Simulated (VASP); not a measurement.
# PtSe2 (R3m) in VASP: settings compared, part 2 of 2

VASP 6.6.1.

**3. Single point, r2SCAN**

POSCAR reads:

```
PtSe2
1.0
    1.8204971909      1.0510645433      5.4845021713
   -1.8204971909      1.0510645433      5.4845021713
    0.0000000000     -2.1021290863      5.4845021714
Pt Se
1 2
Direct
   -0.0007636744     -0.0007636744     -0.0007636744
    0.4219829426      0.4219829426      0.4219829426
    0.2454473985      0.2454473985      0.2454473985
```

INCAR.step1 reads:

```
SYSTEM = PtSe2
  PREC = Accurate
  ENCUT = 550
  ISMEAR = -1
  SIGMA = 0.02
  LREAL = .FALSE.
  LASPH = .TRUE.
  NELM = 120
  NBANDS = 18
  GGA = PE
  ALGO = Normal
  EDIFF = 1E-5
  LWAVE = .TRUE.
  LCHARG = .FALSE.
  GGA_COMPAT = .FALSE.
```

INCAR.step2 reads:

```
SYSTEM = PtSe2
  PREC = Accurate
  ENCUT = 550
  EDIFF = 1E-6
  ISMEAR = -1
  SIGMA = 0.02
  LREAL = .FALSE.
  LASPH = .TRUE.
  NELM = 120
  ALGO = Normal
  ISIF = 2
  LWAVE = .FALSE.
  LCHARG = .FALSE.
  METAGGA = R2SCAN
  LMIXTAU = .TRUE.
  NBANDS = 18
  ISTART = 1
  GGA_COMPAT = .FALSE.
```

KPOINTS reads:

```
regular mesh
0
G
  6 6 6
  0 0 0
```

Potentials or basis: VASP PAW PBE potentials, release 64 (Pt, Se).

The run is started by

```bash
cat potpaw_PBE.64/Pt/POTCAR potpaw_PBE.64/Se/POTCAR > POTCAR
cp INCAR.step1 INCAR
mpirun -np 1 vasp_std > vasp.out
cp INCAR.step2 INCAR
mpirun -np 1 vasp_std > vasp.out
```

OUTCAR:

```text
SYSTEM = PtSe2
   PREC = Accurate
   ENCUT = 550
   EDIFF = 1E-6
   ISMEAR = -1
   LREAL = .FALSE.
   LASPH = .TRUE.
   NELM = 120
   ISIF = 2
   METAGGA = R2SCAN
   ISTART = 1

 ion  position               nearest neighbor table
   1  0.999  0.999  0.999-   3 2.54   3 2.54   3 2.54   2 2.57   2 2.57   2 2.57
   2  0.422  0.422  0.422-   1 2.57   1 2.57   1 2.57
   3  0.245  0.245  0.245-   1 2.54   1 2.54   1 2.54

  LATTYP: Found a trigonal (rhomboedric) cell.
 ALAT       =     5.8735603141
[... 680 lines left out ...]
      5       0.5846      2.00000
      6       0.9629      2.00000
[... 10 lines left out ...]
     17      14.5505      0.00000
     18      15.8210      0.00000

 [... further k-points ...]
[... 5 lines left out ...]
  --------------------------------------------------------------------------------------
  -------------------------------------------------------------------------------------
  Total        0.5596521      0.5596521      0.6653120      0.0000000     -0.0000000      0.0000000
  in kB       14.2403560     14.2403560     16.9288735      0.0000000     -0.0000000      0.0000000
  external PRESSURE =      15.1365285 kB  Pullay stress =       0.0000000 kB

 VOLUME and BASIS-vectors are now :
 -----------------------------------------------------------------------------
  energy-cutoff  :      550.00
  volume of cell :       62.97
      direct lattice vectors                 reciprocal lattice vectors
     1.820497191  1.051064543  5.484502171     0.274650245  0.158569393  0.060777318
    -1.820497191  1.051064543  5.484502171    -0.274650245  0.158569393  0.060777318
     0.000000000 -2.102129086  5.484502171     0.000000000 -0.317138786  0.060777318

 POSITION                                       TOTAL-FORCE (eV/Angst)
 -----------------------------------------------------------------------------------
      0.00000      0.00000     16.44094         0.000000     -0.000000     -0.016705
      0.00000      0.00000      6.94310         0.000000      0.000000      0.086799
      0.00000      0.00000      4.03847         0.000000     -0.000000     -0.070094
 -----------------------------------------------------------------------------------
    total drift:                               -0.000000     -0.000000     -0.000428

  FREE ENERGIE OF THE ION-ELECTRON SYSTEM (eV)
  ---------------------------------------------------
  free  energy   TOTEN  =       -80.0984878242 eV

  energy  without entropy=      -80.0949089270  energy(sigma->0) =      -80.09669838
```

Run time: 5 min. Hardware: 1 thread of Intel Xeon (Emerald Rapids), shared host; peak memory 0.38 GiB.

Results:

```
Free energy            : -80.0985 eV
Pressure               : 1.5 GPa
Largest force          : 0.087 eV/Å
Band gap on the k mesh : zero (bands 11 and 12 overlap by 0.78 eV)
```

Forces on the atoms (eV/Å):
```
Pt   0.000  0.000 -0.017
Se   0.000  0.000  0.087
Se   0.000  0.000 -0.070
```

Stress tensor (GPa, compression positive):
```
1.42 0.00 0.00
0.00 1.42 0.00
0.00 0.00 1.69
```

Levels at points of the mesh, in eV from the Fermi level:
| k point | band 8 | band 9 | band 10 | band 11 | band 12 | band 13 | band 14 | band 15 |
| --- | --- | --- | --- | --- | --- | --- | --- | --- |
| (0.00, 0.00, 0.00) | -3.07 | 0.01 | 0.01 | 0.55 | 0.78 | 0.78 | 2.78 | 6.36 |
| (0.50, 0.00, 0.00) | -3.33 | -2.64 | -2.33 | -1.65 | 0.60 | 1.07 | 3.55 | 5.50 |
| (0.50, 0.50, 0.00) | -3.50 | -2.99 | -2.30 | -2.15 | 0.39 | 1.76 | 4.31 | 6.77 |
| (0.50, 0.50, 0.50) | -2.98 | -2.30 | 0.25 | 0.25 | 0.57 | 0.57 | 3.54 | 6.67 |

Caveat: the PAW data sets were made with another functional, which shifts forces and pressure a little; spin-orbit coupling is left out, which moves the levels of the heavy elements.

**4. Single point, r2SCAN**

POSCAR is that of step 3.

INCAR.step1 reads:

```
  ALGO = Normal
  EDIFF = 1E-5
  ENCUT = 550
  GGA = PE
  GGA_COMPAT = False
  ISMEAR = -1
  LASPH = True
  LCHARG = False
  LREAL = False
  LWAVE = True
  NBANDS = 18
  NELM = 120
  PREC = Accurate
  SIGMA = 0.02
```

INCAR.step2 reads:

```
  ALGO = Normal
  EDIFF = 1E-6
  ENCUT = 550
  GGA_COMPAT = False
  ISIF = 2
  ISMEAR = -1
  ISTART = 1
  LASPH = True
  LCHARG = False
  LMIXTAU = True
  LREAL = False
  LWAVE = False
  METAGGA = R2SCAN
  NBANDS = 18
  NELM = 120
  PREC = Accurate
  SIGMA = 0.02
```

KPOINTS reads:

```
k-points
0
Gamma
  6 6 6
```

The run is started by

```bash
cat potpaw_PBE.64/Pt/POTCAR potpaw_PBE.64/Se/POTCAR > POTCAR
cp INCAR.step1 INCAR
mpirun -np 1 vasp_std > vasp.out
cp INCAR.step2 INCAR
mpirun -np 1 vasp_std > vasp.out
```

It took 4.1 min on 1 thread of Intel Xeon 8481C, shared host; peak memory 0.38 GiB.

Results (log left out):

- Free energy: -80.0985 eV
- Pressure: 1.5 GPa
- Largest force: 0.087 eV/Å
- Band gap on the k mesh: zero (bands 11 and 12 overlap by 0.78 eV)

Forces in eV/Å, atoms in the order of the input:
```
Pt   0.000  0.000 -0.017
Se   0.000  0.000  0.087
Se   0.000  0.000 -0.070
```

Stress tensor (GPa, compression positive):
```
1.42 0.00 0.00
0.00 1.42 0.00
0.00 0.00 1.69
```

Levels at points of the mesh, in eV from the Fermi level:
```
           k point  band 8  band 9  band 10  band 11  band 12  band 13  band 14  band 15
(0.00, 0.00, 0.00)   -3.07    0.01     0.01     0.55     0.78     0.78     2.78     6.36
(0.50, 0.00, 0.00)   -3.33   -2.64    -2.33    -1.65     0.60     1.07     3.55     5.50
(0.50, 0.50, 0.00)   -3.50   -2.99    -2.30    -2.15     0.39     1.76     4.31     6.77
(0.50, 0.50, 0.50)   -2.98   -2.30     0.25     0.25     0.57     0.57     3.54     6.67
```

Caveat: the PAW data sets were made with another functional, which shifts forces and pressure a little; spin-orbit coupling is left out, which moves the levels of the heavy elements.

**5. Single point, PBE**

INCAR reads:

```
SYSTEM = PtSe2
PREC     = Accurate       ! precision mode
ENCUT    = 500            ! plane-wave cutoff, eV
EDIFF    = 1E-6           ! SCF threshold, eV
ISMEAR   = -1             ! smearing method
SIGMA    = 0.02           ! smearing width, eV
LREAL    = .False.        ! projectors in reciprocal space
LASPH    = .True.         ! aspherical terms in the spheres
NELM     = 120            ! most SCF steps
ALGO     = Normal         ! electronic algorithm
ISIF     = 2              ! what is computed and relaxed
LWAVE    = .False.        ! write WAVECAR
LCHARG   = .True.         ! write CHGCAR
GGA      = PE             ! functional
LELF     = .True.         ! ELF
LVHAR    = .True.       
NBANDS   = 18             ! bands
GGA_COMPAT= .False.
```

KPOINTS reads:

```
Automatic mesh
0
Gamma
  6 6 6
  0.5 0.5 0.5
```

POSCAR is that of step 4.

The run is started by

```bash
cat potpaw_PBE.64/Pt/POTCAR potpaw_PBE.64/Se/POTCAR > POTCAR
mpirun -np 1 vasp_std > vasp.out
```

It took 92 s on 1 thread of Intel Xeon 8481C, shared host; peak memory 0.32 GiB.

Results (log left out):

```
Free energy            : -13.0661 eV
Pressure               : 3.5 GPa
Largest force          : 0.303 eV/Å
Band gap on the k mesh : zero (bands 11 and 12 overlap by 0.58 eV)
```

Forces on the atoms (eV/Å):
```
Pt   0.000  0.000  0.021
Se   0.000  0.000  0.281
Se   0.000  0.000 -0.303
```

Stress tensor (GPa, compression positive):
```
3.70 0.00 0.00
0.00 3.70 0.00
0.00 0.00 3.10
```

Levels at points of the mesh, in eV from the Fermi level:
```
           k point  band 8  band 9  band 10  band 11  band 12  band 13  band 14  band 15
(0.08, 0.08, 0.08)   -2.85    0.08     0.08     0.37     0.83     0.83     2.51     5.75
```

Caveat: the cell stands under pressure; spin-orbit coupling is left out, which moves the levels of the heavy elements.

**6. The runs side by side**

```tsv
level	k mesh	cutoff (eV)	gap on the mesh (eV)	pressure (GPa)	largest force (eV/Å)
PBE	6 × 6 × 6	500	none	3.6	0.32
r2SCAN	6 × 6 × 6	550	none	1.5	0.09
PBE	6 × 6 × 6, shifted	500	none	3.5	0.30
```

Alike in all rows: task single point; potentials or basis VASP PAW PBE potentials, release 64 (Pt, Se); no spin polarisation; cell as given; smearing fermi-dirac 0.02 eV.

The pressure there spans 1.5 GPa (r2SCAN) to 3.6 GPa (PBE); a positive pressure means that this level wants a larger cell, a negative one a smaller.

Caveats: spin-orbit coupling is left out, which moves the levels of the heavy elements; the cell stands under pressure (at least some runs); the PAW data sets were made with another functional, which shifts forces and pressure a little (at least some runs).

Total energies depend on the potentials used, so only differences within one code and one set of settings carry meaning.
